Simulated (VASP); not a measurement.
# BAs in VASP: relaxation of the atoms with PBE

Aim: the relaxation of the atoms of BAs with PBE.

All numbers are computed with VASP 6.6.1; they aren't measurements. Logs are shortened: lines on timing, memory, paths and dates and some standing lists are left out, and cuts for length are marked.

### Step 1. The cell of the first run

The cell holds a slab with vacuum, 8 atoms: a = 3.378 Å, b = 3.378 Å, c = 26.964 Å, α = 90.00°, β = 90.00°, γ = 120.00°.

### Step 2. Relaxation of the atoms, PBE

The input, INCAR:

```
ALGO = Normal
DIPOL = 0.5 0.5 0.500
EDIFF = 1E-6
EDIFFG = -0.04
ENCUT = 520
GGA = PE
IBRION = 2
IDIPOL = 3
ISIF = 2
ISMEAR = 0
LASPH = T
LCHARG = F
LDIPOL = T
LREAL = F
LWAVE = F
NELM = 80
NSW = 60
PREC = Accurate
SIGMA = 0.05
```

The input, KPOINTS:

```
k-points
0
Gamma
  9 9 1
```

The input, POSCAR:

```
BAs
1.0
    3.3778490900      0.0000000000      0.0000000000
   -1.6889245500      2.9253031300      0.0000000000
    0.0000000000      0.0000000000     26.9635073031
As B
4 4
Selective dynamics
Direct
    0.0000000000      0.0000000000      0.3337844702  F F F
    0.3333333300      0.6666666700      0.4360709501  F F F
    0.6666666700      0.3333333300      0.5383574300  T T T
    0.0000000000      0.0000000000      0.6406439098  T T T
    0.3333333300      0.6666666700      0.3593560902  F F F
    0.6666666700      0.3333333300      0.4616425700  F F F
    0.0000000000      0.0000000000      0.5639290499  T T T
    0.3333333300      0.6666666700      0.6662155298  T T T
```

Potentials or basis: VASP PAW PBE potentials, release 64 (As, B).

Command:

```sh
$ cat potpaw_PBE.64/As/POTCAR potpaw_PBE.64/B/POTCAR > POTCAR
$ mpirun -np 1 vasp_std > vasp.out
```

OUTCAR:

```text
EDIFF = 1E-6
   EDIFFG = -0.04
   ENCUT = 520
   GGA = PE
   IBRION = 2
   ISIF = 2
   ISMEAR = 0
   LASPH = T
   LREAL = F
   NELM = 80
   NSW = 60
   PREC = Accurate

 ion  position               nearest neighbor table
   1  0.000  0.000  0.334-   5 2.07   5 2.07   5 2.07
   2  0.333  0.667  0.436-   6 2.07   6 2.07   5 2.07   6 2.07
   3  0.667  0.333  0.538-   7 2.07   7 2.07   6 2.07   7 2.07
   4  0.000  0.000  0.641-   8 2.07   7 2.07   8 2.07   8 2.07
   5  0.333  0.667  0.359-   1 2.07   2 2.07   1 2.07   1 2.07
   6  0.667  0.333  0.462-   2 2.07   2 2.07   3 2.07   2 2.07
   7  0.000  0.000  0.564-   3 2.07   3 2.07   4 2.07   3 2.07
   8  0.333  0.667  0.666-   4 2.07   4 2.07   4 2.07

  LATTYP: Found a hexagonal cell.
 ALAT       =     3.3778490900
 C/A-ratio  =     7.9824487669

  Lattice vectors:

 A1 = (   3.3778490900,   0.0000000000,   0.0000000000)
 A2 = (  -1.6889245500,   2.9253031300,   0.0000000000)
 A3 = (   0.0000000000,   0.0000000000,  26.9635073031)

Analysis of symmetry for initial positions (statically):
=====================================================================
 Subroutine PRICEL returns:
 Original cell was already a primitive cell.

 Routine SETGRP: Setting up the symmetry group for a
 hexagonal supercell.

 Subroutine GETGRP returns: Found  6 space group operations
 (whereof  6 operations were pure point group operations)
 out of a pool of 24 trial point group operations.

The static configuration has the point symmetry C_3v.

Analysis of symmetry for dynamics (positions and initial velocities):
=====================================================================
 Subroutine PRICEL returns:
 Original cell was already a primitive cell.

 Routine SETGRP: Setting up the symmetry group for a
 hexagonal supercell.

 Subroutine GETGRP returns: Found  6 space group operations
 (whereof  6 operations were pure point group operations)
 out of a pool of 24 trial point group operations.

The dynamic configuration has the point symmetry C_3v.

Analysis of constrained symmetry for selective dynamics:
=====================================================================
 Subroutine PRICEL returns:
 Original cell was already a primitive cell.

 Routine SETGRP: Setting up the symmetry group for a
 hexagonal supercell.

 Subroutine GETGRP returns: Found  6 space group operations
 (whereof  6 operations were pure point group operations)
[... 115 lines left out ...]
   EFERMI =   0.00;   METHOD = LEGACY
   ISMEAR =     0;   SIGMA  =   0.05  broadening in eV -4-tet -1-fermi 0-gaus
   EFERMI_NEDOS =   21; number of points for ismear=-14 and -15
   IALGO  =     38    algorithm
   IMIX   =      4    mixing-type and parameters
     AMIX     =   0.40;   BMIX     =  1.00
     AMIX_MAG =   1.60;   BMIX_MAG =  1.00
  volume/ion in A,a.u.               =      33.30       224.75
  Fermi-wavevector in a.u.,A,eV,Ry     =   0.807723  1.526375  8.876659  0.652416
  Thomas-Fermi vector in A             =   1.916395
   LORBIT       =      0    0 simple, 1 ext, 2 COOP (PROOUT), +10 PAW based schemes
   GGA     = PE    functional components
   LHFCALC =     F    Hartree Fock is set to
   AEXX    =    0.0000 exact exchange contribution
   IVDW    =     0    specifies the selected vdW correction
   LEPSILON=     F    determine dielectric tensor
   LRPA    =     F    only Hartree local field effects (RPA)
 conjugate gradient relaxation of ions
 non-spin polarized calculation
 Gauss-broadening in eV      SIGMA  =   0.05
  energy-cutoff  :      520.00
  volume of cell :      266.43
 maximum number of plane-waves:      7195
 NGX is ok and might be reduce to    28

 dipolmoment           0.000000      0.000000      0.025524 electrons x Angstroem

--------------------------------------- Ionic step        1  -------------------------------------------

 number of electron      31.9999999 magnetization

 Free energy of the ion-electron system (eV)
  ---------------------------------------------------
  ext. energy  EPLUGINS =         0.00000000
  ---------------------------------------------------
  free energy    TOTEN  =       -42.85500528 eV

  energy without entropy =      -42.84312920  energy(sigma->0) =      -42.84906724

------------------------ aborting loop because EDIFF is reached ----------------------------------------

  FORCE on cell =-STRESS in cart. coord.  units (eV):
  Direction    XX          YY          ZZ          XY          YZ          ZX
  --------------------------------------------------------------------------------------
  -------------------------------------------------------------------------------------
  Total        1.0699617      1.0699617      2.1632364     -0.0000000      0.0000000      0.0000000
  in kB        6.4341521      6.4341521     13.0084950     -0.0000000      0.0000000      0.0000000
  external PRESSURE =       8.6255997 kB  Pullay stress =       0.0000000 kB
[... 197 lines left out ...]
--------------------------------------- Ionic step        6  -------------------------------------------

 number of electron      31.9999999 magnetization

 dipolmoment           0.000000      0.000000     -0.069895 electrons x Angstroem

 Free energy of the ion-electron system (eV)
  ---------------------------------------------------
  ext. energy  EPLUGINS =         0.00000000
  ---------------------------------------------------
  free energy    TOTEN  =       -43.10733314 eV

  energy without entropy =      -43.09256160  energy(sigma->0) =      -43.09994737

 E-fermi :  -0.4255     XC(G=0):  -4.9401

 val. band max:       -0.4438969191   @ k =   0.3333   0.2222   0.0000
 cond. band min:      -0.4243582635   @ k =   0.2222   0.1111   0.0000
 fundamental gap:      0.0195386555
 Fermi energy:        -0.4255481731

 k-point     1 :       0.0000    0.0000    0.0000
  band No.  band energies     occupation
      1     -15.8160      2.00000
      2     -15.0469      2.00000
      3     -14.1428      2.00000
      4     -12.7936      2.00000
      5      -8.2726      2.00000
      6      -6.2036      2.00000
[... 277 lines left out ...]
     20       3.2875      0.00000
     21       4.7846      0.00000

------------------------ aborting loop because EDIFF is reached ----------------------------------------

 vacuum level on the upper side and lower side of the slab       (xc-potential included)        -0.636         0.620

  FORCE on cell =-STRESS in cart. coord.  units (eV):
  Direction    XX          YY          ZZ          XY          YZ          ZX
  --------------------------------------------------------------------------------------
  -------------------------------------------------------------------------------------
  Total        2.0239024      2.0239024      0.8479061     -0.0000000      0.0000000      0.0000000
  in kB       12.1706182     12.1706182      5.0988339     -0.0000000      0.0000000      0.0000000
  external PRESSURE =       9.8133568 kB  Pullay stress =       0.0000000 kB
[... 23 lines left out ...]
  FREE ENERGIE OF THE ION-ELECTRON SYSTEM (eV)
  ---------------------------------------------------
  free  energy   TOTEN  =       -43.1073331367 eV

  energy  without entropy=      -43.0925616039  energy(sigma->0) =      -43.09994737

 reached required accuracy - stopping structural energy minimisation

 vacuum level on the upper side and lower side of the slab         3.835         5.115
```

OSZICAR:

```text
N       E                     dE             d eps       ncg     rms          rms(c)
DAV:   1     0.201947027784E+03    0.20195E+03   -0.11656E+04   504   0.118E+03
DAV:   2    -0.248063042100E+02   -0.22675E+03   -0.22002E+03   748   0.217E+02
DAV:   3    -0.447345806015E+02   -0.19928E+02   -0.19419E+02   605   0.729E+01
[... 77 lines left out ...]
DAV:   3    -0.431117510778E+02   -0.41351E-02   -0.12605E-03   731   0.405E-01    0.479E-01
DAV:   4    -0.431073070324E+02    0.44440E-02   -0.75714E-04   715   0.326E-01    0.323E-02
DAV:   5    -0.431073341006E+02   -0.27068E-04   -0.18084E-04   662   0.769E-02    0.160E-02
DAV:   6    -0.431073322277E+02    0.18729E-05   -0.22032E-05   656   0.293E-02    0.648E-03
DAV:   7    -0.431073331367E+02   -0.90900E-06   -0.35466E-06   593   0.106E-02
   6 F= -.43107333E+02 E0= -.43099947E+02  d E =-.218597E-02
```

Wall time 14 min (1 thread of Intel Xeon 8481C, shared host); peak memory 0.46 GiB.

What came out:

- Free energy: -43.1073 eV
- Energy gained by relaxing: 31.5 meV/atom
- Ionic steps: 6
- Band gap on the k mesh: zero (bands 16 and 17 overlap by 0.35 eV)

The path:
| step | energy change (eV) | largest force on free atoms (eV/Å) | pressure (GPa) |
| --- | --- | --- | --- |
| 1 | 0.0000 | 2.2664 | 0.86 |
| 2 | -0.2192 | 0.5125 | 0.94 |
| 3 | -0.2340 | 0.4866 | 0.99 |
| 4 | -0.2452 | 0.2623 | 0.98 |
| 5 | -0.2501 | 0.2708 | 0.96 |
| 6 | -0.2523 | 0.0391 | 0.98 |

Final structure:
```cif
data_structure
_symmetry_space_group_name_H-M 'P 1'
_symmetry_Int_Tables_number 1
_cell_length_a 3.3778
_cell_length_b 3.3778
_cell_length_c 26.9635
_cell_angle_alpha 90.000
_cell_angle_beta 90.000
_cell_angle_gamma 120.000
_cell_volume 266.43
loop_
_atom_site_label
_atom_site_type_symbol
_atom_site_fract_x
_atom_site_fract_y
_atom_site_fract_z
_atom_site_occupancy
As1 As 0.00000 0.00000 0.33378 1
As2 As 0.33333 0.66667 0.43607 1
As3 As 0.66667 0.33333 0.53990 1
As4 As 0.00000 0.00000 0.64640 1
B1 B 0.33333 0.66667 0.35936 1
B2 B 0.66667 0.33333 0.46164 1
B3 B 0.00000 0.00000 0.56474 1
B4 B 0.33333 0.66667 0.66104 1
```
